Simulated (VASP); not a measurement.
# TiB2 (P6/mmm) in VASP: single point with PBE

Aim: the single point of TiB2 with PBE.

Everything below comes from runs of VASP 6.6.1. Logs are shortened: lines on timing, memory, paths and dates and some standing lists are left out, and cuts for length are marked.

## 1. The cell of the first run

Symmetry: P6/mmm, No. 191, hexagonal system. Conventional cell: a = 3.029 Å, b = 3.029 Å, c = 3.228 Å, α = 90.00°, β = 90.00°, γ = 120.00°. Ti (site symmetry 6/mmm) has 12 B at 2.38 Å and 6 Ti at 3.03 Å within 3.1 Å. Within 2.4 Å of B (site symmetry -6m2) lie 3 B at 1.75 Å and 6 Ti at 2.38 Å.

## 2. Single point, PBE

INCAR reads:

```
SYSTEM = TiB2
  ALGO = Normal
  EDIFF = 1E-6
  ENCUT = 500
  GGA = PE
  GGA_COMPAT = .False.
  ISIF = 2
  ISMEAR = 0
  LASPH = .True.
  LCHARG = .False.
  LREAL = .False.
  LWAVE = .False.
  NBANDS = 16
  NELM = 120
  PREC = Accurate
  SIGMA = 0.1
```

KPOINTS reads:

```
k-points
0
Gamma
  6 6 6
  0 0 0
```

POSCAR reads:

```
TiB2
1.0
    3.0291982016      0.0000000000      0.0000000000
   -1.5145991008      2.6233625957      0.0000000000
    0.0000000000      0.0000000000      3.2284000000
Ti B
1 2
Direct
    0.0000000000      0.0000000000      0.0000000000
    0.3333333333      0.6666666667      0.5000000000
    0.6666666667      0.3333333333      0.5000000000
```

Potentials or basis: VASP PAW PBE potentials, release 64 (Ti_sv, B).

Started as:

```bash
cat potpaw_PBE.64/Ti_sv/POTCAR potpaw_PBE.64/B/POTCAR > POTCAR
mpirun -np 1 vasp_std > vasp.out
```

OUTCAR:

```text
SYSTEM = TiB2
   EDIFF = 1E-6
   ENCUT = 500
   GGA = PE
   ISIF = 2
   ISMEAR = 0
   LASPH = .True.
   LREAL = .False.
   NELM = 120
   PREC = Accurate

 ion  position               nearest neighbor table
   1  0.000  0.000  0.000-   2 2.38   3 2.38   2 2.38   3 2.38   3 2.38   3 2.38   2 2.38   2 2.38
                             3 2.38   3 2.38   2 2.38   2 2.38
   2  0.333  0.667  0.500-   3 1.75   3 1.75   3 1.75   1 2.38   1 2.38   1 2.38   1 2.38   1 2.38
                             1 2.38
   3  0.667  0.333  0.500-   2 1.75   2 1.75   2 1.75   1 2.38   1 2.38   1 2.38   1 2.38   1 2.38
                             1 2.38

  LATTYP: Found a hexagonal cell.
 ALAT       =     3.0291982016
 C/A-ratio  =     1.0657605693

  Lattice vectors:

 A1 = (   3.0291982016,   0.0000000000,   0.0000000000)
 A2 = (  -1.5145991008,   2.6233625957,   0.0000000000)
 A3 = (   0.0000000000,   0.0000000000,   3.2284000000)

Analysis of symmetry for initial positions (statically):
=====================================================================
 Subroutine PRICEL returns:
 Original cell was already a primitive cell.

 Routine SETGRP: Setting up the symmetry group for a
 hexagonal supercell.

 Subroutine GETGRP returns: Found 24 space group operations
 (whereof 24 operations were pure point group operations)
 out of a pool of 24 trial point group operations.

The static configuration has the point symmetry D_6h.

Analysis of symmetry for dynamics (positions and initial velocities):
=====================================================================
 Subroutine PRICEL returns:
 Original cell was already a primitive cell.

 Routine SETGRP: Setting up the symmetry group for a
 hexagonal supercell.

 Subroutine GETGRP returns: Found 24 space group operations
 (whereof 24 operations were pure point group operations)
 out of a pool of 24 trial point group operations.

The dynamic configuration has the point symmetry D_6h.

 Subroutine INISYM returns: Found 24 space group operations
 (whereof 24 operations are pure point group operations),
 and found     1 'primitive' translations

----------------------------------------------------------------------------------------

                                     Primitive cell

  volume of cell :      25.6551

  direct lattice vectors                    reciprocal lattice vectors
     3.029198202  0.000000000  0.000000000     0.330120360  0.190595079  0.000000000
    -1.514599101  2.623362596  0.000000000     0.000000000  0.381190157  0.000000000
     0.000000000  0.000000000  3.228400000     0.000000000  0.000000000  0.309750960
[... 90 lines left out ...]
   IBRION =     -1    ionic relax: 0-MD 1-quasi-New 2-CG
   NFREE  =      0    steps in history (QN), initial steepest desc. (CG)
   ISIF   =      2    stress and relaxation
   ISYM   =      2    0-nonsym 1-usesym 2-fastsym
   POTIM  = 0.5000    time-step for ionic-motion
   TEBEG  =    0.0;   TEEND  =   0.0 temperature during run
   PSTRESS=    0.0 pullay stress
   NELECT =      18.0000    total number of electrons
   NUPDOWN=      -1.0000    fix difference up-down
   EMIN   =  10.00;   EMAX   =-10.00  energy-range for DOS
   EFERMI =   0.00;   METHOD = LEGACY
   ISMEAR =     0;   SIGMA  =   0.10  broadening in eV -4-tet -1-fermi 0-gaus
   EFERMI_NEDOS =   21; number of points for ismear=-14 and -15
   IALGO  =     38    algorithm
   IMIX   =      4    mixing-type and parameters
     AMIX     =   0.40;   BMIX     =  1.00
     AMIX_MAG =   1.60;   BMIX_MAG =  1.00
  volume/ion in A,a.u.               =       8.55        57.71
  Fermi-wavevector in a.u.,A,eV,Ry     =   1.454704  2.748991 28.792144  2.116163
  Thomas-Fermi vector in A             =   2.571824
   LORBIT       =      0    0 simple, 1 ext, 2 COOP (PROOUT), +10 PAW based schemes
   GGA     = PE    functional components
   LHFCALC =     F    Hartree Fock is set to
   AEXX    =    0.0000 exact exchange contribution
   IVDW    =     0    specifies the selected vdW correction
   LEPSILON=     F    determine dielectric tensor
   LRPA    =     F    only Hartree local field effects (RPA)
 non-spin polarized calculation
 Gauss-broadening in eV      SIGMA  =   0.10
  energy-cutoff  :      500.00
  volume of cell :       25.66
 maximum number of plane-waves:       678
 NGX is ok and might be reduce to    24

 number of electron      18.0000002 magnetization

 Free energy of the ion-electron system (eV)
  ---------------------------------------------------
  ext. energy  EPLUGINS =         0.00000000
  ---------------------------------------------------
  free energy    TOTEN  =       -24.38647346 eV

  energy without entropy =      -24.38120325  energy(sigma->0) =      -24.38383836

 E-fermi :   9.7607     XC(G=0): -12.7690

 val. band max:        9.6853512682   @ k =   0.1667   0.1667   0.1667
 cond. band min:       9.7861842216   @ k =   0.1667   0.1667   0.1667
 fundamental gap:      0.1008329534
 Fermi energy:         9.7606746195

 k-point     1 :       0.0000    0.0000    0.0000
  band No.  band energies     occupation
      1     -46.9608      2.00000
      2     -23.3301      2.00000
      3     -22.9884      2.00000
      4     -22.9884      2.00000
      5      -3.5099      2.00000
      6       7.4010      2.00000
[... 433 lines left out ...]
      3     -23.2651      2.00000
      4     -23.0381      2.00000
      5      -0.5517      2.00000
      6       3.9738      2.00000
[... 8 lines left out ...]
     15      16.8428      0.00000
     16      22.9048      0.00000

 [... further k-points ...]

------------------------ aborting loop because EDIFF is reached ----------------------------------------

  FORCE on cell =-STRESS in cart. coord.  units (eV):
  Direction    XX          YY          ZZ          XY          YZ          ZX
  --------------------------------------------------------------------------------------
  -------------------------------------------------------------------------------------
  Total        0.2537823      0.2537823     -0.1601796      0.0000000     -0.0000000      0.0000000
  in kB       15.8488795     15.8488795    -10.0033240      0.0000000     -0.0000000      0.0000000
  external PRESSURE =       7.2314783 kB  Pullay stress =       0.0000000 kB

 VOLUME and BASIS-vectors are now :
 -----------------------------------------------------------------------------
  energy-cutoff  :      500.00
  volume of cell :       25.66
      direct lattice vectors                 reciprocal lattice vectors
     3.029198202  0.000000000  0.000000000     0.330120360  0.190595079  0.000000000
    -1.514599101  2.623362596  0.000000000     0.000000000  0.381190157  0.000000000
     0.000000000  0.000000000  3.228400000     0.000000000  0.000000000  0.309750960

 POSITION                                       TOTAL-FORCE (eV/Angst)
 -----------------------------------------------------------------------------------
      0.00000      0.00000      0.00000        -0.000000      0.000000      0.000000
     -0.00000      1.74891      1.61420         0.000000      0.000000      0.000000
      1.51460      0.87445      1.61420        -0.000000      0.000000      0.000000
 -----------------------------------------------------------------------------------
    total drift:                               -0.000000      0.000000      0.000000

  FREE ENERGIE OF THE ION-ELECTRON SYSTEM (eV)
  ---------------------------------------------------
  free  energy   TOTEN  =       -24.3864734633 eV

  energy  without entropy=      -24.3812032541  energy(sigma->0) =      -24.38383836
```

OSZICAR:

```text
N       E                     dE             d eps       ncg     rms          rms(c)
DAV:   1     0.118987759731E+03    0.11899E+03   -0.91238E+03   896   0.127E+03
DAV:   2    -0.224524882409E+02   -0.14144E+03   -0.13525E+03  1000   0.330E+02
DAV:   3    -0.294040303916E+02   -0.69515E+01   -0.68776E+01  1296   0.726E+01
DAV:   4    -0.295583648102E+02   -0.15433E+00   -0.15417E+00  1104   0.934E+00
DAV:   5    -0.295617995140E+02   -0.34347E-02   -0.34346E-02  1240   0.124E+00    0.166E+01
DAV:   6    -0.244066739356E+02    0.51551E+01   -0.21119E+01  1240   0.485E+01    0.387E+00
DAV:   7    -0.243874510334E+02    0.19223E-01   -0.10861E+00   960   0.119E+01    0.337E+00
DAV:   8    -0.243897020685E+02   -0.22510E-02   -0.92904E-02  1392   0.261E+00    0.770E-01
DAV:   9    -0.243869265352E+02    0.27755E-02   -0.40191E-02  1112   0.253E+00    0.273E-01
DAV:  10    -0.243864609346E+02    0.46560E-03   -0.27050E-03  1112   0.630E-01    0.593E-02
DAV:  11    -0.243864906352E+02   -0.29701E-04   -0.45762E-04  1224   0.233E-01    0.517E-02
DAV:  12    -0.243864738765E+02    0.16759E-04   -0.77845E-05  1040   0.113E-01    0.121E-02
DAV:  13    -0.243864734633E+02    0.41320E-06   -0.39388E-06  1136   0.159E-02
   1 F= -.24386473E+02 E0= -.24383838E+02  d E =-.527021E-02
```

It took 8.8 s on 1 thread of Intel Xeon (Emerald Rapids), shared host; peak memory 0.14 GiB.

What came out:

```
Free energy            : -24.3865 eV
Pressure               : 0.7 GPa
Band gap on the k mesh : zero (bands 9 and 10 overlap by 0.39 eV)
```

Levels at points of the mesh, in eV from the Fermi level:
| k point | band 7 | band 8 | band 9 | band 10 | band 11 | band 12 |
| --- | --- | --- | --- | --- | --- | --- |
| (0.00, 0.00, 0.00) | -2.36 | -2.09 | -1.88 | 2.12 | 2.12 | 3.90 |
| (0.50, 0.00, 0.00) | -3.03 | -2.99 | -2.03 | 1.57 | 2.99 | 3.45 |
| (0.00, 0.00, 0.50) | -0.32 | -0.32 | 0.05 | 0.05 | 0.68 | 0.68 |
| (0.50, 0.00, 0.50) | -4.40 | -3.58 | -2.90 | 2.70 | 3.17 | 4.69 |

Caveat: the k points lie up to 0.40 Å⁻¹ apart.

The gap in the log of VASP goes by the Fermi energy; the results here count the filled bands.